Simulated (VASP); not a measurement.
# H10C3: relaxation of the atoms with r2SCAN+D3(BJ)

System: H10C3.

```xyz
39
Lattice="7.1920 0.0000 0.0000 0.0000 7.1920 0.0000 0.0000 0.0000 7.1920" Properties=species:S:1:pos:R:3 pbc="T T T"
C     2.2035    4.7802    6.1713
C     2.0640    3.5707    7.0886
C     4.6703    2.3278    3.3731
C     5.9008    1.7428    2.6894
C     1.4407    6.7001    4.2294
C     1.1381    6.7658    2.7367
C     3.9814    5.7463    2.2296
C     5.4996    4.9597    5.4097
C     1.7277    2.8539    3.0563
H     3.2513    4.9717    5.9268
H     1.6656    4.6279    5.2323
H     1.8021    5.6812    6.6418
H     1.0163    3.3792    7.3332
H     2.4655    2.6697    6.6181
H     2.6019    3.7230    8.0277
H     4.0154    2.8227    2.6516
H     4.0875    1.5490    3.8712
H     4.9514    3.0664    4.1278
H     6.5557    1.2479    3.4108
H     5.6196    1.0041    1.9346
H     6.4836    2.5216    2.1912
H     1.3353    7.6820    4.6974
H     0.7610    6.0137    4.7404
H     2.4612    6.3535    4.4106
H     1.2436    5.7839    2.2687
H     0.1176    7.1124    2.5555
H     1.8178    7.4522    2.2257
H     4.9217    5.3019    1.9044
H     3.2902    4.9577    2.5258
H     3.5484    6.3201    1.4106
H     4.1653    6.4056    3.0775
H     5.0142    5.5324    6.1995
H     6.0486    4.1274    5.8495
H     6.1903    5.6037    4.8661
H     4.7453    4.5751    4.7238
H     2.1001    2.9433    4.0764
H     0.7638    2.3458    3.0648
H     2.4360    2.2793    2.4600
H     1.6108    3.8473    2.6240
```

```json
{"Program": "VASP 6.6.1", "Task": "relaxation of the atoms", "Functional": "r2SCAN", "Dispersion": "D3(BJ)", "Potentials or basis": "VASP PAW PBE potentials, release 64 (C, H)", "Cutoff": "710 eV", "k mesh": "1 × 1 × 1", "Occupations": "fermi-dirac, width 0.05 eV", "Spin": "no spin polarisation", "Dipole correction": "no", "Second try": "not_converged", "Further INCAR settings": "LREAL = Auto; ALGO = All; EDIFF = 1e-07; IBRION = 2; EDIFFG = -0.3; NSW = 35"}
```

```yaml
Energy_gained_by_relaxing: 21.5 meV/atom
Ionic_steps: 22
Pressure_after_relaxing: 1.8 GPa
Largest_force_after_relaxing: 0.282 eV/Å
Band_gap_on_the_k_mesh: 7.28 eV
Dispersion_energy_per_atom: -0.019 eV
```

Forces in eV/Å, atoms in the order of the input:
```
C   -0.006  0.059 -0.096
C   -0.016  0.143 -0.051
C    0.056  0.054 -0.047
C   -0.010  0.011  0.062
C   -0.027 -0.086  0.044
C    0.044 -0.046 -0.010
C    0.087 -0.026 -0.056
C    0.027  0.051 -0.035
C   -0.054  0.129  0.062
H    0.018 -0.008  0.114
H   -0.148 -0.068 -0.067
H    0.021 -0.083  0.194
H    0.155 -0.091 -0.089
H   -0.108  0.074  0.112
H   -0.006 -0.042 -0.120
H    0.016 -0.005 -0.107
H    0.152 -0.091  0.037
H   -0.060 -0.006  0.090
H   -0.071 -0.034 -0.052
H   -0.107  0.197 -0.086
H   -0.027 -0.129  0.011
H    0.019 -0.046 -0.092
H   -0.057 -0.052  0.005
H    0.269  0.003 -0.086
H   -0.054  0.092 -0.067
H    0.019 -0.168  0.046
H    0.104 -0.065  0.064
H    0.010 -0.036  0.004
H    0.018  0.020 -0.007
H    0.013 -0.014  0.000
H   -0.015 -0.013 -0.005
H   -0.017 -0.004  0.013
H    0.002 -0.044  0.057
H   -0.053 -0.033 -0.057
H    0.032  0.030  0.018
H    0.004  0.097  0.083
H   -0.118  0.105  0.128
H   -0.150 -0.022 -0.003
H    0.040  0.142 -0.014
```

Stress tensor (GPa, compression positive):
```
 2.74  0.00 -0.21
 0.00  1.70 -0.23
-0.21 -0.23  0.82
```

The path:
```csv
step,energy change (eV),largest force (eV/Å),pressure (GPa)
1,0.0000,0.8310,1.94
2,-0.0589,1.3828,3.60
3,-0.0909,0.7192,2.96
4,-0.1415,0.6966,4.22
5,-0.1498,0.4619,3.87
6,-0.2161,0.3722,3.55
7,-0.2343,0.6791,3.28
8,-0.2715,0.4176,2.99
9,-0.3079,0.6113,2.34
10,-0.3538,0.4502,2.26
11,-0.4109,0.7471,2.05
12,-0.4598,0.6125,2.12
13,-0.5520,0.5877,2.29
14,-0.4975,1.8144,2.54
15,-0.5689,0.8752,2.39
16,-0.6232,0.5243,2.39
17,-0.6540,0.6363,2.37
18,-0.7059,0.4582,2.26
19,-0.7262,0.6949,2.13
20,-0.7699,0.5259,2.03
21,-0.8054,0.6381,1.79
22,-0.8388,0.2820,1.75
```

Final structure:
```xyz
39
Lattice="7.1920 0.0000 0.0000 0.0000 7.1920 0.0000 0.0000 0.0000 7.1920" Properties=species:S:1:pos:R:3 pbc="T T T"
C     2.1185    4.5906    6.3389
C     2.0912    3.3644    0.0405
C     4.6150    2.2675    3.3443
C     5.7895    1.6935    2.5885
C     1.3803    6.9781    4.0067
C     1.1062    6.7554    2.5277
C     4.1953    5.7411    2.1444
C     5.6317    5.1269    5.4879
C     1.6208    2.8780    3.2557
H     3.1346    4.8714    6.0775
H     1.6017    4.4060    5.4019
H     1.6415    5.4687    6.7817
H     1.0735    3.1579    0.3934
H     2.4724    2.4831    6.6987
H     2.7137    3.5177    0.9221
H     4.0207    2.9235    2.7195
H     3.9367    1.5079    3.7354
H     4.9733    2.8678    4.1789
H     6.5052    1.2832    3.3004
H     5.5188    0.8827    1.9086
H     6.3054    2.4749    2.0210
H     1.2651    0.8196    4.3257
H     0.7102    6.3901    4.6241
H     2.3784    6.6618    4.2951
H     1.3249    5.7200    2.2530
H     0.0725    6.9642    2.2697
H     1.7085    0.2085    1.8856
H     5.1310    5.2584    1.8638
H     3.4938    4.9925    2.5012
H     3.7690    6.2491    1.2820
H     4.3816    6.4621    2.9356
H     5.3582    5.7446    6.3414
H     6.1144    4.2154    5.8336
H     6.3232    5.6767    4.8593
H     4.7525    4.8769    4.9030
H     2.2861    2.8952    4.1087
H     0.6843    2.4225    3.5299
H     2.0831    2.2881    2.4759
H     1.4300    3.8792    2.8946
```

Levels at points of the mesh, in eV from the valence-band top:
```tsv
k point	band 31	band 32	band 33	band 34	band 35	band 36
(0.00, 0.00, 0.00)	-0.16	-0.16	0.00	7.28	9.02	9.28
```

It took 32 min on 4 MPI ranks on AMD EPYC 9R45 96-Core Processor (Zen 5) (shared host), peak memory 0.3 GiB a rank.

Caveat: the k points lie up to 0.87 Å⁻¹ apart; the PAW data sets were made with another functional, which shifts forces and pressure a little; the relaxation stopped at a loose force limit of 0.3 eV/Å, so its end isn't a converged minimum.
